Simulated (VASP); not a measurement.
# Ti6SiO16 (a cell with a defect) in VASP: notebook

Ti6SiO16 (a cell with a defect) is run at these levels: PBE; tasks: single point.

Program: VASP 6.6.1. These are calculated values, not measurements. Logs are shortened: lines on timing, memory, paths and dates and some standing lists are left out, and cuts for length are marked.

## Step 1: The cell of the first run

The cell holds a defect, 23 atoms: a = 6.567 Å, b = 6.567 Å, c = 5.927 Å, α = 90.00°, β = 90.00°, γ = 90.00°.

## Step 2: Single point, PBE

INCAR

```
SYSTEM = Ti6SiO16
PREC = Accurate
ENCUT = 520
EDIFF = 1E-6
ISMEAR = -1
SIGMA = 0.01
LREAL = .FALSE.
LASPH = .TRUE.
NELM = 120
ALGO = Normal
ISIF = 2
LWAVE = .FALSE.
LCHARG = .TRUE.
GGA = PE
LELF = .TRUE.
LVHAR = .TRUE.
NELECT = 176.0
NBANDS = 103
GGA_COMPAT = .FALSE.
```

KPOINTS

```
Automatic mesh
0
G
  1 1 1
  0 0 0
```

POSCAR

```
Ti6SiO16
1.0
    4.6435389800      4.6435389800      0.0000000000
   -4.6435389800      4.6435389800      0.0000000000
    0.0000000000      0.0000000000      5.9273749100
Ti O Si
6 16 1
Direct
   -0.0281474294      0.5000298884      0.0133323327
    0.4982837439      0.0000218525      0.0038714725
   -0.0024136961      0.0000307920      0.2791844304
    0.0684726712      0.5000062750      0.5395384752
    0.4996208167     -0.0000373344      0.4971514433
    0.0023695348      0.0000190261      0.7758790433
    0.2105946416      0.5001014293      0.2187149668
    0.7201309170      0.0000450000      0.2314274982
   -0.0061289915      0.2008656825     -0.0250156273
    0.5202973028      0.7097250207      0.0310870059
   -0.0060927195      0.7992794257     -0.0249095537
    0.5203554139      0.2902847219      0.0309568101
    0.2822068516      0.0001015065      0.1971268015
    0.7863097257      0.5000706683      0.2360017871
    0.2214380774      0.5000566080      0.7680448918
    0.7115635855     -0.0000002421      0.7040959001
    0.0229260356      0.2025431678      0.4827474807
    0.4797753324      0.7105650243      0.4327975062
    0.0229711125      0.7975850542      0.4827566764
    0.4797569291      0.2898551477      0.4327451075
    0.3041160645      0.0000709435      0.7278772255
    0.8444419631      0.5001314238      0.7268568185
    0.4950528310      0.4999426122      0.2280042765
```

Potentials or basis: VASP PAW PBE potentials, release 64 (Ti_sv, O, Si).

The run is started by

```console
cat potpaw_PBE.64/Ti_sv/POTCAR potpaw_PBE.64/O/POTCAR potpaw_PBE.64/Si/POTCAR > POTCAR
mpirun -np 1 vasp_gam > vasp.out
```

OUTCAR:

```text
SYSTEM = Ti6SiO16
   PREC = Accurate
   ENCUT = 520
   EDIFF = 1E-6
   ISMEAR = -1
   LREAL = .FALSE.
   LASPH = .TRUE.
   NELM = 120
   ISIF = 2
   GGA = PE
   NELECT = 176.0

 ion  position               nearest neighbor table
   1  0.972  0.500  0.013-  14 1.80  22 1.89   9 1.98  11 1.98   7 1.98  15 2.19   4 2.88
   2  0.498  0.000  0.004-  13 1.82  12 1.92  10 1.92   8 1.99  21 2.07  16 2.26
   3  0.998  0.000  0.279-  19 1.80  17 1.80   8 1.84  13 1.93  11 2.23   9 2.23
   4  0.068  0.500  0.540-  15 1.69  22 1.84  17 2.00  19 2.01   7 2.12   1 2.88
   5  0.500  1.000  0.497-  16 1.86  21 1.88  18 1.94  20 1.95   8 2.14  13 2.28
   6  0.002  0.000  0.776-  11 1.77   9 1.77  16 1.96  21 2.00  19 2.19  17 2.19
   7  0.211  0.500  0.219-  23 1.87   1 1.98   4 2.12
   8  0.720  0.000  0.231-   3 1.84   2 1.99   5 2.14
   9  0.994  0.201  0.975-   6 1.77   1 1.98   3 2.23
  10  0.520  0.710  0.031-  23 1.81   2 1.92
  11  0.994  0.799  0.975-   6 1.77   1 1.98   3 2.23
  12  0.520  0.290  0.031-  23 1.81   2 1.92
  13  0.282  0.000  0.197-   2 1.82   3 1.93   5 2.28
  14  0.786  0.500  0.236-   1 1.80  23 1.91
  15  0.221  0.500  0.768-   4 1.69   1 2.19
  16  0.712  1.000  0.704-   5 1.86   6 1.96   2 2.26
  17  0.023  0.203  0.483-   3 1.80   4 2.00   6 2.19
  18  0.480  0.711  0.433-  23 1.84   5 1.94
  19  0.023  0.798  0.483-   3 1.80   4 2.01   6 2.19
  20  0.480  0.290  0.433-  23 1.84   5 1.95
  21  0.304  0.000  0.728-   5 1.88   6 2.00   2 2.07
  22  0.844  0.500  0.727-   4 1.84   1 1.89
  23  0.495  0.500  0.228-  12 1.81  10 1.81  20 1.84  18 1.84   7 1.87  14 1.91

  LATTYP: Found a simple tetragonal cell.
 ALAT       =     6.5669558029
 C/A-ratio  =     0.9026061828

  Lattice vectors:

 A1 = (   4.6435389800,   4.6435389800,   0.0000000000)
 A2 = (  -4.6435389800,   4.6435389800,   0.0000000000)
 A3 = (   0.0000000000,   0.0000000000,   5.9273749100)

Analysis of symmetry for initial positions (statically):
=====================================================================
 Subroutine PRICEL returns:
 Original cell was already a primitive cell.

 Routine SETGRP: Setting up the symmetry group for a
 simple tetragonal supercell.

 Subroutine GETGRP returns: Found  1 space group operations
 (whereof  1 operations were pure point group operations)
 out of a pool of 16 trial point group operations.

The static configuration has the point symmetry C_1 .

Analysis of symmetry for dynamics (positions and initial velocities):
=====================================================================
 Subroutine PRICEL returns:
 Original cell was already a primitive cell.

 Routine SETGRP: Setting up the symmetry group for a
 simple tetragonal supercell.

 Subroutine GETGRP returns: Found  1 space group operations
 (whereof  1 operations were pure point group operations)
 out of a pool of 16 trial point group operations.

The dynamic configuration has the point symmetry C_1 .

 Subroutine INISYM returns: Found  1 space group operations
 (whereof  1 operations are pure point group operations),
 and found     1 'primitive' translations

----------------------------------------------------------------------------------------

                                     Primitive cell

  volume of cell :     255.6175

  direct lattice vectors                    reciprocal lattice vectors
     4.643538980  4.643538980  0.000000000     0.107676495  0.107676495  0.000000000
    -4.643538980  4.643538980  0.000000000    -0.107676495  0.107676495  0.000000000
     0.000000000  0.000000000  5.927374910     0.000000000  0.000000000  0.168708748

  length of vectors
     6.566955803  6.566955803  5.927374910     0.152277559  0.152277559  0.168708748

  position of ions in fractional coordinates (direct lattice)
     0.971852571  0.500029888  0.013332333
     0.498283744  0.000021852  0.003871473
     0.997586304  0.000030792  0.279184430
     0.068472671  0.500006275  0.539538475
     0.499620817  0.999962666  0.497151443
     0.002369535  0.000019026  0.775879043
[... 15 lines left out ...]
     0.844441963  0.500131424  0.726856818
     0.495052831  0.499942612  0.228004277

  ion indices of the primitive-cell ions
   primitive index   ion index
                 1           1
                 2           2
                 3           3
                 4           4
                 5           5
                 6           6
[... 15 lines left out ...]
                22          22
                23          23

----------------------------------------------------------------------------------------

 KPOINTS: Automatic mesh

Automatic generation of k-mesh.
 Grid dimensions read from file:
 generate k-points for:    1    1    1

 Generating k-lattice:

  Cartesian coordinates                     Fractional coordinates (reciprocal lattice)
     0.107676495  0.107676495  0.000000000     1.000000000  0.000000000  0.000000000
    -0.107676495  0.107676495  0.000000000     0.000000000  1.000000000  0.000000000
     0.000000000  0.000000000  0.168708748     0.000000000  0.000000000  1.000000000

  Length of vectors
     0.152277559  0.152277559  0.168708748

  Shift w.r.t. Gamma in fractional coordinates (k-lattice)
     0.000000000  0.000000000  0.000000000

 Subroutine IBZKPT returns following result:
 ===========================================

 Found      1 irreducible k-points:

 Following reciprocal coordinates:
            Coordinates               Weight
  0.000000  0.000000  0.000000      1.000000
   k-points           NKPTS =      1   k-points in BZ     NKDIM =      1   number of bands    NBANDS=    103
   number of dos      NEDOS =    301   number of ions     NIONS =     23
   total plane-waves  NPLWV = 120000
   dimension x,y,z NGX =    50 NGY =   50 NGZ =   48
   dimension x,y,z NGXF=   100 NGYF=  100 NGZF=   96
   ions per type =               6  16   1
   NGX,Y,Z   is equivalent  to a cutoff of  12.66, 12.66, 13.46 a.u.
   NGXF,Y,Z  is equivalent  to a cutoff of  25.32, 25.32, 26.93 a.u.
 SYSTEM =  Ti6SiO16
   PREC   = accura    normal or accurate (medium, high low for compatibility)
   ISTART =      0    job   : 0-new  1-cont  2-samecut
   ICHARG =      2    charge: 1-file 2-atom 10-const
   ISPIN  =      1    spin polarized calculation?
   LNONCOLLINEAR =      F non collinear calculations
   LSORBIT =      F    spin-orbit coupling
   LASPH  =      T    aspherical Exc in radial PAW
   ENCUT  =  520.0 eV  38.22 Ry    6.18 a.u.  12.21 12.21 11.02*2*pi/ulx,y,z
   NELM   =    120;   NELMIN=  2; NELMDL= -5     # of ELM steps
   EDIFF  = 0.1E-05   stopping-criterion for ELM
   LREAL  =      F    real-space projection
   EDIFFG = 0.1E-04   stopping-criterion for IOM
   NSW    =      0    number of steps for IOM
   IBRION =     -1    ionic relax: 0-MD 1-quasi-New 2-CG
   NFREE  =      0    steps in history (QN), initial steepest desc. (CG)
   ISIF   =      2    stress and relaxation
   ISYM   =      2    0-nonsym 1-usesym 2-fastsym
   POTIM  = 0.5000    time-step for ionic-motion
   TEBEG  =    0.0;   TEEND  =   0.0 temperature during run
   PSTRESS=    0.0 pullay stress
   NELECT =     176.0000    total number of electrons
   NUPDOWN=      -1.0000    fix difference up-down
   EMIN   =  10.00;   EMAX   =-10.00  energy-range for DOS
   EFERMI =   0.00;   METHOD = LEGACY
   ISMEAR =    -1;   SIGMA  =   0.01  broadening in eV -4-tet -1-fermi 0-gaus
   EFERMI_NEDOS =   21; number of points for ismear=-14 and -15
   IALGO  =     38    algorithm
   IMIX   =      4    mixing-type and parameters
     AMIX     =   0.40;   BMIX     =  1.00
     AMIX_MAG =   1.60;   BMIX_MAG =  1.00
  volume/ion in A,a.u.               =      11.11        75.00
  Fermi-wavevector in a.u.,A,eV,Ry     =   1.445602  2.731792 28.432996  2.089766
  Thomas-Fermi vector in A             =   2.563766
   LORBIT       =      0    0 simple, 1 ext, 2 COOP (PROOUT), +10 PAW based schemes
   GGA     = PE    functional components
   LHFCALC =     F    Hartree Fock is set to
   AEXX    =    0.0000 exact exchange contribution
   IVDW    =     0    specifies the selected vdW correction
   LEPSILON=     F    determine dielectric tensor
   LRPA    =     F    only Hartree local field effects (RPA)
 non-spin polarized calculation
  energy-cutoff  :      520.00
  volume of cell :      255.62
 maximum number of plane-waves:      3432
 NGX is ok and might be reduce to    50
   NGX = 25   NGY = 25   NGZ = 23

 number of electron     175.9999981 magnetization

 Free energy of the ion-electron system (eV)
  ---------------------------------------------------
  ext. energy  EPLUGINS =         0.00000000
  ---------------------------------------------------
  free energy    TOTEN  =      -171.73747866 eV

  energy without entropy =     -171.73747866  energy(sigma->0) =     -171.73747866

 E-fermi :   4.8435     XC(G=0): -10.9548

 val. band max:        4.4297459559   @ k =   0.0000   0.0000   0.0000
 cond. band min:       5.9746869835   @ k =   0.0000   0.0000   0.0000
 fundamental gap:      1.5449410276
 Fermi energy:         4.8434990204

 k-point     1 :       0.0000    0.0000    0.0000
  band No.  band energies     occupation
      1     -53.4888      2.00000
      2     -53.1134      2.00000
      3     -52.9249      2.00000
      4     -52.8174      2.00000
      5     -52.6209      2.00000
      6     -52.4425      2.00000
[... 92 lines left out ...]
     99       7.3270      0.00000
    100       7.4096      0.00000
 [bands above 100 left out]

------------------------ aborting loop because EDIFF is reached ----------------------------------------

  FORCE on cell =-STRESS in cart. coord.  units (eV):
  Direction    XX          YY          ZZ          XY          YZ          ZX
  --------------------------------------------------------------------------------------
  -------------------------------------------------------------------------------------
  Total       32.9602277     32.9680391     52.4323560      6.3456826      0.8347902      0.8336547
  in kB      206.5904306    206.6393915    328.6392050     39.7739153      5.2323566      5.2252394
  external PRESSURE =     247.2896757 kB  Pullay stress =       0.0000000 kB

 VOLUME and BASIS-vectors are now :
 -----------------------------------------------------------------------------
  energy-cutoff  :      520.00
  volume of cell :      255.62
      direct lattice vectors                 reciprocal lattice vectors
     4.643538980  4.643538980  0.000000000     0.107676495  0.107676495  0.000000000
    -4.643538980  4.643538980  0.000000000    -0.107676495  0.107676495  0.000000000
     0.000000000  0.000000000  5.927374910     0.000000000  0.000000000  0.168708748

 POSITION                                       TOTAL-FORCE (eV/Angst)
 -----------------------------------------------------------------------------------
      2.19093      6.83474      0.07903         0.040001      0.040431      0.019489
      2.31370      2.31390      0.02295         0.019305      0.019870     -0.058622
      4.63219      4.63247      1.65483         0.012465      0.015730     -0.065500
     -2.00384      2.63975      3.19805        -0.055082     -0.054204     -0.187439
     -2.32336      6.96337      2.94680        -0.001075      0.000580     -0.030198
      0.01091      0.01109      4.59893         0.007035      0.008383     -0.096410
[... 15 lines left out ...]
      1.59882      6.24358      4.30835        -0.057742     -0.058304     -0.019828
     -0.02271      4.62030      1.35147         0.006196      0.007265      0.004572
 -----------------------------------------------------------------------------------
    total drift:                                0.000866      0.000988     -0.002990

  FREE ENERGIE OF THE ION-ELECTRON SYSTEM (eV)
  ---------------------------------------------------
  free  energy   TOTEN  =      -171.7374786625 eV

  energy  without entropy=     -171.7374786625  energy(sigma->0) =     -171.73747866
```

Wall time 80 s (1 thread of Intel Xeon (Emerald Rapids), shared host); peak memory 0.32 GiB.

Results:

- Free energy: -171.7375 eV
- Largest force: 0.203 eV/Å

Forces on the atoms (eV/Å):
```
Ti   0.040  0.040  0.019
Ti   0.019  0.020 -0.059
Ti   0.012  0.016 -0.066
Ti  -0.055 -0.054 -0.187
Ti  -0.001  0.001 -0.030
Ti   0.007  0.008 -0.096
O    0.010  0.010 -0.003
O   -0.021 -0.020  0.004
O   -0.037  0.031  0.051
O    0.022 -0.016  0.000
O    0.031 -0.038  0.051
O   -0.016  0.022  0.001
O   -0.012 -0.013  0.029
O   -0.041 -0.041  0.052
O    0.092  0.092  0.143
O    0.011  0.011  0.015
O   -0.026  0.037  0.041
O    0.014 -0.018 -0.003
O    0.039 -0.028  0.043
O   -0.017  0.013 -0.003
O   -0.020 -0.021  0.013
O   -0.058 -0.058 -0.020
Si   0.006  0.007  0.005
```

Caveat: the k points lie up to 1.06 Å⁻¹ apart, too coarse for converged energies, forces and pressures; the cell carries a net charge on a neutralising background, which shifts energy and pressure; the cell is charged against a uniform background, so pressure and absolute levels hang on convention.

## Step 3: Single point, PBE

INCAR

```
ALGO = Normal
EDIFF = 1E-6
ENCUT = 520
GGA = PE
GGA_COMPAT = False
ISIF = 2
ISMEAR = -1
LASPH = True
LCHARG = False
LREAL = False
LWAVE = False
NBANDS = 103
NELECT = 176.0
NELM = 120
PREC = Accurate
SIGMA = 0.01
```

KPOINTS

```
k-points
0
Gamma
  1 1 1
```

POSCAR

```
Ti6SiO16
1.0
    4.6435389800      4.6435389800      0.0000000000
   -4.6435389800      4.6435389800      0.0000000000
    0.0000000000      0.0000000000      5.9273749100
Ti O Si
6 16 1
Direct
   -0.0626594288      0.5002769461      0.0514263067
    0.5058824767      0.0005103866      0.0090569604
    0.0033396942      0.0002439949      0.2876786142
    0.0338716872      0.5002534726      0.5252449942
    0.5077195454      0.0003944190      0.5157110941
    0.0081978422      0.0002687605      0.7910322986
    0.1613011118      0.5002587488      0.2388462045
    0.7015662007      0.0002444256      0.2396246267
   -0.0173837240      0.2027660377     -0.0054430503
    0.5257373763      0.7103319288     -0.0553039086
   -0.0172892917      0.7978086360     -0.0053764104
    0.5256694324      0.2895027921     -0.0552057201
    0.2938709045      0.0003658847      0.2156909289
    0.7842020958      0.5001672237      0.2796715283
    0.2193116079      0.5002309682      0.7480760146
    0.7233632612      0.0002191217      0.7091392166
    0.0116449975      0.2010679794      0.4869322497
    0.4853421086      0.7100668292      0.5428377737
    0.0116378909      0.7994363816      0.4869243204
    0.4854692746      0.2907374108      0.5430960668
    0.2855903667      0.0002883577      0.7431681085
    0.7950622394      0.5001808987      0.7304707507
    0.5101994428      0.5005964223      0.7400058317
```

Potentials or basis: VASP PAW PBE potentials, release 64 (Ti_sv, O, Si).

The run is started by

```console
cat potpaw_PBE.64/Ti_sv/POTCAR potpaw_PBE.64/O/POTCAR potpaw_PBE.64/Si/POTCAR > POTCAR
mpirun -np 1 vasp_gam > vasp.out
```

Wall time 54 s (1 thread of Intel Xeon 8481C, shared host); peak memory 0.32 GiB.

The run converged. Its results:

```yaml
Free_energy: -171.7373 eV
Largest_force: 0.222 eV/Å
```

Forces on the atoms (eV/Å):
```
Ti   0.050  0.053 -0.209
Ti   0.009  0.004 -0.044
Ti  -0.013 -0.010 -0.089
Ti  -0.057 -0.055  0.025
Ti  -0.026 -0.028 -0.051
Ti  -0.016 -0.015 -0.066
O    0.061  0.059 -0.019
O    0.015  0.015  0.024
O   -0.032  0.029  0.040
O    0.019 -0.019 -0.007
O    0.030 -0.035  0.040
O   -0.022  0.024 -0.007
O   -0.010 -0.010  0.033
O   -0.093 -0.093  0.156
O    0.045  0.045  0.050
O    0.022  0.023  0.031
O   -0.021  0.035  0.046
O    0.001 -0.021 -0.004
O    0.037 -0.024  0.048
O   -0.023  0.001 -0.004
O    0.015  0.015  0.000
O   -0.009 -0.006  0.007
Si   0.019  0.014  0.001
```

Levels at points of the mesh, in eV from the Fermi level:
| k point | band 85 | band 86 | band 87 | band 88 | band 89 | band 90 | band 91 | band 92 |
| --- | --- | --- | --- | --- | --- | --- | --- | --- |
| (0.00, 0.00, 0.00) | -0.99 | -0.82 | -0.76 | -0.41 | 1.13 | 1.17 | 1.23 | 1.71 |

Caveat: the k points lie up to 1.06 Å⁻¹ apart, too coarse for converged energies, forces and pressures; the cell carries a net charge on a neutralising background, which shifts energy and pressure; the cell is charged against a uniform background, so pressure and absolute levels hang on convention.
